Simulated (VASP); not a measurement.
Sr2SO, 4 atoms in the cell. Symmetry: P4/mmm, No. 123, tetragonal system. Conventional cell: a = 4.043 Å, b = 4.043 Å, c = 5.718 Å, α = 90.00°, β = 90.00°, γ = 90.00°. Within 3.8 Å of Sr (site symmetry 4/mmm) lie 2 S at 2.86 Å and 4 O at 2.86 Å. Sr (site symmetry 4/mmm) has 2 O at 2.86 Å and 4 S at 2.86 Å within 3.8 Å. Within 3.8 Å of S (site symmetry 4/mmm) lie 6 Sr at 2.86 Å. O (site symmetry 4/mmm) has 6 Sr at 2.86 Å within 3.8 Å. 

- Program: VASP 6.6.1
- Task: relaxation of cell and atoms
- Functional: revPBE
- Potentials or basis: VASP PAW PBE potentials, release 64 (Sr_sv, S, O)
- Cutoff: 600 eV
- k mesh: 1 × 1 × 1
- Occupations: gaussian, width 0.1 eV
- Spin: no spin polarisation
- Target pressure: 60 GPa
- Dipole correction: no
- Further INCAR settings: ALGO = Normal; EDIFF = 1e-07; IBRION = 2; EDIFFG = -0.01; NSW = 25; ISIF = 3

Potentials or basis: VASP PAW PBE potentials, release 64 (Sr_sv, S, O).

Command:

```console
$ cat potpaw_PBE.64/Sr_sv/POTCAR potpaw_PBE.64/S/POTCAR potpaw_PBE.64/O/POTCAR > POTCAR
$ mpirun -np 1 vasp_gam > vasp.out
```

Hardware: 1 thread of Intel(R) Xeon(R) Processor (Emerald Rapids) (shared host).

**Question.** Estimate the wall time of this run.

**Answer.** Wall time 96 s on 1 thread of Intel(R) Xeon(R) Processor (Emerald Rapids), with other jobs on the host, peak memory 0.22 GiB. Counts: scf iterations 148, k points 1, ion steps 9.
